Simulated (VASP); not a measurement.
# SiW2 (P-3m1) in VASP: a series of runs

SiW2 is run at these levels: PBE; tasks: single point, relaxation of cell and atoms.

Program: VASP 6.6.1. These are calculated values, not measurements. Logs are shortened: lines on timing, memory, paths and dates and some standing lists are left out, and cuts for length are marked.

### Step 1. The cell of the first run

The structure is trigonal, space group P-3m1 (No. 164). The conventional cell has a = 2.854 Å, b = 2.854 Å, c = 6.502 Å, α = 90.00°, β = 90.00°, γ = 120.00°. Within 3.5 Å of Si (site symmetry -3m) lie 6 W at 2.67 Å and 6 Si at 2.85 Å. Within 3.5 Å of W (site symmetry 3m) lie 3 Si at 2.67 Å and 9 W at 2.83 to 2.85 Å.

The cell was generated, and may not be a known phase.

### Step 2. Single point, PBE

Input file INCAR:

```
SYSTEM = SiW2
  ALGO = Normal
  EDIFF = 1E-6
  ENCUT = 500
  GGA = PE
  GGA_COMPAT = .False.
  ISIF = 2
  ISMEAR = 0
  LASPH = .True.
  LCHARG = .True.
  LELF = .True.
  LREAL = .False.
  LVHAR = .True.
  LWAVE = .False.
  NBANDS = 23
  NELM = 120
  PREC = Accurate
  SIGMA = 0.2
```

Input file KPOINTS:

```
k-points
0
Gamma
  7 7 4
  0 0 0
```

Input file POSCAR:

```
SiW2
1.0
    2.8536203892      0.0000000026      0.0000000000
   -1.4268101968      2.4713077485      0.0000000000
    0.0000000000      0.0000000000      6.5016822350
Si W
1 2
Direct
    0.0000000000      0.0000000000      0.0000000000
    0.3333333333      0.6666666667      0.3225860097
    0.6666666667      0.3333333333      0.6774139903
```

Potentials or basis: VASP PAW PBE potentials, release 64 (Si, W_sv).

Started as:

```bash
> cat potpaw_PBE.64/Si/POTCAR potpaw_PBE.64/W_sv/POTCAR > POTCAR
> mpirun -np 1 vasp_std > vasp.out
```

OUTCAR:

```text
SYSTEM = SiW2
   EDIFF = 1E-6
   ENCUT = 500
   GGA = PE
   ISIF = 2
   ISMEAR = 0
   LASPH = .True.
   LREAL = .False.
   NELM = 120
   PREC = Accurate

 ion  position               nearest neighbor table
   1  0.000  0.000  0.000-   2 2.67   3 2.67   2 2.67   3 2.67   3 2.67   2 2.67
   2  0.333  0.667  0.323-   1 2.67   1 2.67   1 2.67   3 2.83   3 2.83   3 2.83
   3  0.667  0.333  0.677-   1 2.67   1 2.67   1 2.67   2 2.83   2 2.83   2 2.83

  LATTYP: Found a hexagonal cell.
 ALAT       =     2.8536203892
 C/A-ratio  =     2.2783977363

  Lattice vectors:

 A1 = (   2.8536203892,   0.0000000026,   0.0000000000)
 A2 = (  -1.4268101968,   2.4713077485,   0.0000000000)
 A3 = (   0.0000000000,   0.0000000000,   6.5016822350)

Analysis of symmetry for initial positions (statically):
=====================================================================
 Subroutine PRICEL returns:
 Original cell was already a primitive cell.

 Routine SETGRP: Setting up the symmetry group for a
 hexagonal supercell.

 Subroutine GETGRP returns: Found 12 space group operations
 (whereof 12 operations were pure point group operations)
 out of a pool of 24 trial point group operations.

The static configuration has the point symmetry D_3d.

Analysis of symmetry for dynamics (positions and initial velocities):
=====================================================================
 Subroutine PRICEL returns:
 Original cell was already a primitive cell.

 Routine SETGRP: Setting up the symmetry group for a
 hexagonal supercell.

 Subroutine GETGRP returns: Found 12 space group operations
 (whereof 12 operations were pure point group operations)
 out of a pool of 24 trial point group operations.

The dynamic configuration has the point symmetry D_3d.

 Subroutine INISYM returns: Found 12 space group operations
 (whereof 12 operations are pure point group operations),
 and found     1 'primitive' translations

----------------------------------------------------------------------------------------

                                     Primitive cell

  volume of cell :      45.8510

  direct lattice vectors                    reciprocal lattice vectors
     2.853620389  0.000000003  0.000000000     0.350432035  0.202322030  0.000000000
    -1.426810197  2.471307749  0.000000000    -0.000000000  0.404644059  0.000000000
     0.000000000  0.000000000  6.501682235     0.000000000  0.000000000  0.153806348

  length of vectors
     2.853620389  2.853620389  6.501682235     0.404644059  0.404644059  0.153806348

  position of ions in fractional coordinates (direct lattice)
     0.000000000  0.000000000  0.000000000
     0.333333333  0.666666667  0.322586010
     0.666666667  0.333333333  0.677413990

  ion indices of the primitive-cell ions
   primitive index   ion index
                 1           1
                 2           2
                 3           3

----------------------------------------------------------------------------------------

 KPOINTS: k-points

Automatic generation of k-mesh.
 Grid dimensions read from file:
 generate k-points for:    7    7    4

 Generating k-lattice:

  Cartesian coordinates                     Fractional coordinates (reciprocal lattice)
     0.050061719  0.028903147  0.000000000     0.142857143  0.000000000  0.000000000
    -0.000000000  0.057806294  0.000000000     0.000000000  0.142857143  0.000000000
     0.000000000  0.000000000  0.038451587     0.000000000  0.000000000  0.250000000

  Length of vectors
     0.057806294  0.057806294  0.038451587

  Shift w.r.t. Gamma in fractional coordinates (k-lattice)
     0.000000000  0.000000000  0.000000000

 Subroutine IBZKPT returns following result:
 ===========================================

 Found     28 irreducible k-points:

 Following reciprocal coordinates:
            Coordinates               Weight
  0.000000  0.000000  0.000000      1.000000
  0.142857  0.000000  0.000000      6.000000
  0.285714  0.000000  0.000000      6.000000
  0.428571  0.000000  0.000000      6.000000
  0.142857  0.142857  0.000000      6.000000
  0.285714  0.142857  0.000000     12.000000
[... 16 lines left out ...]
  0.285714  0.000000  0.500000      6.000000
  0.428571  0.000000  0.500000      6.000000
 [... further k-points ...]
   k-points           NKPTS =     28   k-points in BZ     NKDIM =     28   number of bands    NBANDS=     23
   number of dos      NEDOS =    301   number of ions     NIONS =      3
   total plane-waves  NPLWV =  27648
   dimension x,y,z NGX =    24 NGY =   24 NGZ =   48
   dimension x,y,z NGXF=    48 NGYF=   48 NGZF=   96
   ions per type =               1   2
   NGX,Y,Z   is equivalent  to a cutoff of  13.98, 13.98, 12.27 a.u.
   NGXF,Y,Z  is equivalent  to a cutoff of  27.96, 27.96, 24.55 a.u.
 SYSTEM =  SiW2
   PREC   = accura    normal or accurate (medium, high low for compatibility)
   ISTART =      0    job   : 0-new  1-cont  2-samecut
   ICHARG =      2    charge: 1-file 2-atom 10-const
   ISPIN  =      1    spin polarized calculation?
   LNONCOLLINEAR =      F non collinear calculations
   LSORBIT =      F    spin-orbit coupling
   LASPH  =      T    aspherical Exc in radial PAW
   ENCUT  =  500.0 eV  36.75 Ry    6.06 a.u.   5.20  5.20 11.85*2*pi/ulx,y,z
   NELM   =    120;   NELMIN=  2; NELMDL= -5     # of ELM steps
   EDIFF  = 0.1E-05   stopping-criterion for ELM
   LREAL  =      F    real-space projection
[... 7 lines left out ...]
   TEBEG  =    0.0;   TEEND  =   0.0 temperature during run
   PSTRESS=    0.0 pullay stress
   NELECT =      32.0000    total number of electrons
   NUPDOWN=      -1.0000    fix difference up-down
   EMIN   =  10.00;   EMAX   =-10.00  energy-range for DOS
   EFERMI =   0.00;   METHOD = LEGACY
   ISMEAR =     0;   SIGMA  =   0.20  broadening in eV -4-tet -1-fermi 0-gaus
   EFERMI_NEDOS =   21; number of points for ismear=-14 and -15
   IALGO  =     38    algorithm
   IMIX   =      4    mixing-type and parameters
     AMIX     =   0.40;   BMIX     =  1.00
     AMIX_MAG =   1.60;   BMIX_MAG =  1.00
  volume/ion in A,a.u.               =      15.28       103.14
  Fermi-wavevector in a.u.,A,eV,Ry     =   1.452140  2.744147 28.690760  2.108711
  Thomas-Fermi vector in A             =   2.569557
   LORBIT       =      0    0 simple, 1 ext, 2 COOP (PROOUT), +10 PAW based schemes
   GGA     = PE    functional components
   LHFCALC =     F    Hartree Fock is set to
   AEXX    =    0.0000 exact exchange contribution
   IVDW    =     0    specifies the selected vdW correction
   LEPSILON=     F    determine dielectric tensor
   LRPA    =     F    only Hartree local field effects (RPA)
 non-spin polarized calculation
 Gauss-broadening in eV      SIGMA  =   0.20
  energy-cutoff  :      500.00
  volume of cell :       45.85
 maximum number of plane-waves:      1179
 NGX is ok and might be reduce to    24

 number of electron      31.9999999 magnetization

 Free energy of the ion-electron system (eV)
  ---------------------------------------------------
  ext. energy  EPLUGINS =         0.00000000
  ---------------------------------------------------
  free energy    TOTEN  =       -30.50501068 eV

  energy without entropy =      -30.43307084  energy(sigma->0) =      -30.46904076

 E-fermi :  10.8519     XC(G=0): -12.8992

 val. band max:       10.8389175593   @ k =   0.1429   0.0000   0.5000
 cond. band min:      10.8536292820   @ k =   0.2857   0.0000   0.0000
 fundamental gap:      0.0147117227
 Fermi energy:        10.8518890639

 k-point     1 :       0.0000    0.0000    0.0000
  band No.  band energies     occupation
      1     -62.8866      2.00000
      2     -62.8294      2.00000
      3     -27.4672      2.00000
      4     -26.8616      2.00000
      5     -26.6844      2.00000
      6     -26.6844      2.00000
[... 15 lines left out ...]
     22      18.1341      0.00000
     23      19.9575      0.00000

 k-point     2 :       0.1429    0.0000    0.0000
  band No.  band energies     occupation
      1     -62.8708      2.00000
      2     -62.8186      2.00000
      3     -27.4234      2.00000
      4     -26.9372      2.00000
      5     -26.7868      2.00000
      6     -26.7629      2.00000
[... 15 lines left out ...]
     22      17.3573      0.00000
     23      18.8597      0.00000

 k-point     3 :       0.2857    0.0000    0.0000
  band No.  band energies     occupation
      1     -62.8341      2.00000
      2     -62.7954      2.00000
      3     -27.3666      2.00000
      4     -27.2718      2.00000
      5     -27.0779      2.00000
      6     -26.8325      2.00000
[... 15 lines left out ...]
     22      15.0829      0.00000
     23      17.5554      0.00000

 k-point     4 :       0.4286    0.0000    0.0000
  band No.  band energies     occupation
      1     -62.8018      2.00000
      2     -62.7795      2.00000
      3     -27.5685      2.00000
      4     -27.5041      2.00000
      5     -27.0800      2.00000
      6     -26.9107      2.00000
[... 15 lines left out ...]
     22      15.8325      0.00000
     23      16.6100      0.00000

 k-point     5 :       0.1429    0.1429    0.0000
  band No.  band energies     occupation
      1     -62.8445      2.00000
      2     -62.8016      2.00000
      3     -27.3640      2.00000
      4     -27.1400      2.00000
      5     -27.0216      2.00000
      6     -26.8173      2.00000
[... 434 lines left out ...]
 k-point    22 :       0.1429    0.0000    0.5000
  band No.  band energies     occupation
      1     -62.8708      2.00000
      2     -62.8187      2.00000
      3     -27.4170      2.00000
      4     -26.9425      2.00000
      5     -26.7885      2.00000
      6     -26.7631      2.00000
[... 15 lines left out ...]
     22      16.8260      0.00000
     23      17.6795      0.00000

 k-point    23 :       0.2857    0.0000    0.5000
  band No.  band energies     occupation
      1     -62.8341      2.00000
      2     -62.7955      2.00000
      3     -27.3650      2.00000
      4     -27.2731      2.00000
      5     -27.0750      2.00000
      6     -26.8333      2.00000
[... 15 lines left out ...]
     22      17.2342      0.00000
     23      18.1024      0.00000

 k-point    24 :       0.4286    0.0000    0.5000
  band No.  band energies     occupation
      1     -62.8018      2.00000
      2     -62.7795      2.00000
      3     -27.5688      2.00000
      4     -27.5057      2.00000
      5     -27.0769      2.00000
      6     -26.9105      2.00000
[... 15 lines left out ...]
     22      17.5096      0.00000
     23      18.1539      0.00000

 [... further k-points ...]

------------------------ aborting loop because EDIFF is reached ----------------------------------------

  FORCE on cell =-STRESS in cart. coord.  units (eV):
  Direction    XX          YY          ZZ          XY          YZ          ZX
  --------------------------------------------------------------------------------------
  -------------------------------------------------------------------------------------
  Total        0.0815080      0.0815080      0.2528046      0.0000000      0.0000000     -0.0000000
  in kB        2.8481461      2.8481461      8.8337835      0.0000000      0.0000000     -0.0000000
  external PRESSURE =       4.8433586 kB  Pullay stress =       0.0000000 kB

 VOLUME and BASIS-vectors are now :
 -----------------------------------------------------------------------------
  energy-cutoff  :      500.00
  volume of cell :       45.85
      direct lattice vectors                 reciprocal lattice vectors
     2.853620389  0.000000003  0.000000000     0.350432035  0.202322030  0.000000000
    -1.426810197  2.471307749  0.000000000    -0.000000000  0.404644059  0.000000000
     0.000000000  0.000000000  6.501682235     0.000000000  0.000000000  0.153806348

 POSITION                                       TOTAL-FORCE (eV/Angst)
 -----------------------------------------------------------------------------------
      0.00000      0.00000      0.00000         0.000000      0.000000      0.000000
     -0.00000      1.64754      2.09735         0.000000     -0.000000     -0.020612
      1.42681      0.82377      4.40433        -0.000000      0.000000      0.020612
 -----------------------------------------------------------------------------------
    total drift:                                0.000000     -0.000000      0.000000

  FREE ENERGIE OF THE ION-ELECTRON SYSTEM (eV)
  ---------------------------------------------------
  free  energy   TOTEN  =       -30.5050106756 eV

  energy  without entropy=      -30.4330708382  energy(sigma->0) =      -30.46904076
```

It used 28 s of CPU time on 1 thread of Intel Xeon 8481C, on a shared host.

What came out:

```yaml
Free_energy: -30.5050 eV
Pressure: 0.5 GPa
Largest_force: 0.021 eV/Å
Band_gap_on_the_k_mesh: zero (bands 16 and 17 overlap by 0.83 eV)
```

Forces in eV/Å, atoms in the order of the input:
```
Si   0.000  0.000  0.000
W    0.000  0.000 -0.021
W    0.000  0.000  0.021
```

Stress tensor (GPa, compression positive):
```
0.28 0.00 0.00
0.00 0.28 0.00
0.00 0.00 0.88
```

Caveat: the k points lie up to 0.36 Å⁻¹ apart, too coarse for converged energies and pressures of a metal; spin-orbit coupling is left out, which moves the levels of the heavy elements.

### Step 3. Relaxation of cell and atoms, PBE

This run uses another cell than the first one, of 15.52 Å³/atom.

Input file INCAR:

```
ALGO = Normal
EDIFF = 1E-7
EDIFFG = -0.08
ENCUT = 500
GGA = PE
GGA_COMPAT = F
IBRION = 2
ISIF = 3
ISMEAR = 0
LASPH = T
LCHARG = F
LREAL = F
LWAVE = F
NELM = 120
NELMIN = 4
NSW = 36
PREC = Accurate
SIGMA = 0.2
```

Input file KPOINTS:

```
k-points
0
Gamma
  7 7 4
```

Input file POSCAR:

```
SiW2
1.0
    3.1816739100      0.0000000000      0.0000000000
   -1.5908369600      2.7554104300      0.0000000000
    0.0000000000      0.0000000000      5.3105597600
Si W
1 2
Direct
    0.0000000000      0.0000000000      0.0000000000
    0.3333333300      0.6666666700      0.2500000000
    0.6666666700      0.3333333300      0.7500000000
```

Potentials or basis: VASP PAW PBE potentials, release 64 (Si, W_sv).

Started as:

```bash
> cat potpaw_PBE.64/Si/POTCAR potpaw_PBE.64/W_sv/POTCAR > POTCAR
> mpirun -np 1 vasp_std > vasp.out
```

It took 4.2 min on 1 thread of Intel Xeon 8481C, shared host; peak memory 0.18 GiB.

The run converged. Its results:

```yaml
Free_energy: -30.5029 eV
Relaxed_volume: 15.35 Å³/atom
Relaxed_cell: a = 2.856 Å, b = 2.856 Å, c = 6.519 Å, α = 90.00°, β = 90.00°, γ = 120.00°
Space_group_after_relaxing_to_0.1_Å: P-3m1 (No. 164)
Energy_gained_by_relaxing: 865.7 meV/atom
Ionic_steps: 29
Pressure_after_relaxing: -0.6 GPa
Largest_force_after_relaxing: 0.006 eV/Å
Band_gap_on_the_k_mesh: zero (bands 16 and 17 overlap by 0.84 eV)
```

Forces on the atoms (eV/Å):
```
Si   0.000  0.000  0.000
W    0.000  0.000  0.006
W    0.000  0.000 -0.006
```

Stress tensor (GPa, compression positive):
```
-0.71  0.00  0.00
 0.00 -0.71  0.00
 0.00  0.00 -0.40
```

The path:
```tsv
step	energy change (eV)	largest force (eV/Å)	pressure (GPa)	volume (Å³)
1	0.0000	5.0229	26.50	46.56
2	0.7703	0.6076	-33.82	65.90
3	-0.9345	1.7446	-12.71	53.38
4	-0.9421	1.8980	-10.70	52.83
5	-1.5646	1.0558	0.21	48.70
6	-1.5761	0.7078	3.43	48.03
7	-1.6915	0.4558	-1.07	49.06
8	-1.6503	1.3672	-3.95	51.03
9	-1.7306	0.0907	-2.96	49.79
10	-1.8273	0.4873	-1.82	49.51
11	-1.9121	1.0671	1.05	49.04
12	-1.7824	3.8507	12.44	47.85
13	-1.9315	1.6915	3.61	48.74
14	-2.0268	1.5680	1.61	48.95
15	-2.1328	1.4772	-1.50	49.24
16	-2.1077	1.9392	-4.38	49.36
17	-2.1701	1.7976	-2.86	49.34
18	-2.1706	1.8559	-4.05	49.38
19	-2.1804	1.8545	-3.44	49.37
20	-2.2849	1.5910	-3.82	48.73
21	-2.5147	0.8525	-1.90	46.82
22	-2.2765	2.0622	19.60	42.99
23	-2.5664	0.4079	1.01	45.94
24	-2.5727	0.1175	4.06	45.25
25	-2.5745	0.0560	3.02	45.47
26	-2.5846	0.1454	-1.86	46.32
27	-2.5850	0.1139	-1.08	46.17
28	-2.5916	0.0688	-0.97	46.13
29	-2.5970	0.0061	-0.61	46.05
```

Final structure:
```cif
data_structure
_symmetry_space_group_name_H-M 'P 1'
_symmetry_Int_Tables_number 1
_cell_length_a 2.8561
_cell_length_b 2.8561
_cell_length_c 6.5186
_cell_angle_alpha 90.000
_cell_angle_beta 90.000
_cell_angle_gamma 120.000
_cell_volume 46.05
loop_
_atom_site_label
_atom_site_type_symbol
_atom_site_fract_x
_atom_site_fract_y
_atom_site_fract_z
_atom_site_occupancy
Si1 Si 0.00000 0.00000 0.00000 1
W1 W 0.33333 0.66667 0.32244 1
W2 W 0.66667 0.33333 0.67756 1
```

Levels at points of the mesh, in eV from the Fermi level:
```csv
k point,band 14,band 15,band 16,band 17,band 18,band 19
"(0.00, 0.00, 0.00)",-0.67,-0.67,-0.43,-0.43,1.91,1.91
"(0.00, 0.00, 0.50)",-0.65,-0.65,-0.51,-0.51,2.08,2.08
```

Caveat: a cell axis changed by over 15 % at a fixed basis, so the end point is rough; spin-orbit coupling is left out, which moves the levels of the heavy elements.

The gap in the log of VASP goes by the Fermi energy; the results here count the filled bands.